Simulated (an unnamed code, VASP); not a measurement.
**SnGe3O8: VASP beside the unnamed code**

```
Sn Ge O
1.0
    -2.99284    3.21474    3.26485
     2.99284   -3.21474    3.26485
     2.99284    3.21474   -3.26485
Sn Ge O
1 3 8
Direct
  0.00000 0.50000 0.50000
  0.00000 0.00000 0.00000
  0.50000 0.75258 0.25259
  0.50000 0.24741 0.74742
  0.68810 0.68810 0.00000
  0.68496 0.18496 0.50000
  0.80141 0.76633 0.56774
  0.80141 0.23367 0.03509
  0.31189 0.31189 0.00000
  0.31504 0.81504 0.50000
  0.19859 0.76633 0.96491
  0.19859 0.23367 0.43226
```

Alike in both runs: task single point; functional PBE; k mesh 6 × 6 × 6; occupations gaussian, width 0.02 eV; no spin polarisation.

```csv
,VASP,unnamed code
version,VASP 6.6.1,unnamed code
potentials or method,"VASP PAW PBE potentials, release 64 (Sn_d, Ge_d, O)","scalar-relativistic, plane waves, PAW"
plane-wave cutoff (eV),600,420
valence electrons in the cell,104,104
```

The unnamed code gave:

| Item | Value |
| --- | --- |
| gap on the k mesh at the Fermi level (eV) | 0.91 |
| least direct gap on the mesh (eV) | 0.91 |
| pressure (GPa) | 0.0 |
| traceless stress, the component that is largest in VASP (GPa) | -0.03 |
| rms of the force components (eV/Å) | 0.002 |

What did VASP give for the same quantities?

gap on the k mesh at the Fermi level (eV): 0.90; least direct gap on the mesh (eV): 0.90; pressure (GPa): 0.1; traceless stress, the component that is largest in VASP (GPa): 0.20; rms of the force components (eV/Å): 0.015.

Atom by atom the forces differ by 0.013 eV/Å (rms over components).

Cost of the runs:

|  | VASP | unnamed code |
| --- | --- | --- |
| wall time | not given | 14 s |
| run on | 1 core | 4 threads |
| processor | Intel Xeon 6975P-C (Granite Rapids) | AMD EPYC 9R45 (Zen 5) |
| launch command | `mpirun -np 1 vasp_std > vasp.out` | `dft run input.yaml --threads 4 --pin off --max-ram 8192MiB --backend cpu --events-out ev --progress --plain --runs-dir out` |

Each time is that of a single run on a host shared with other jobs, which can slow it. A run may also have computed things that aren't shown. The unnamed code was a development build. These times show the scale of the cost.
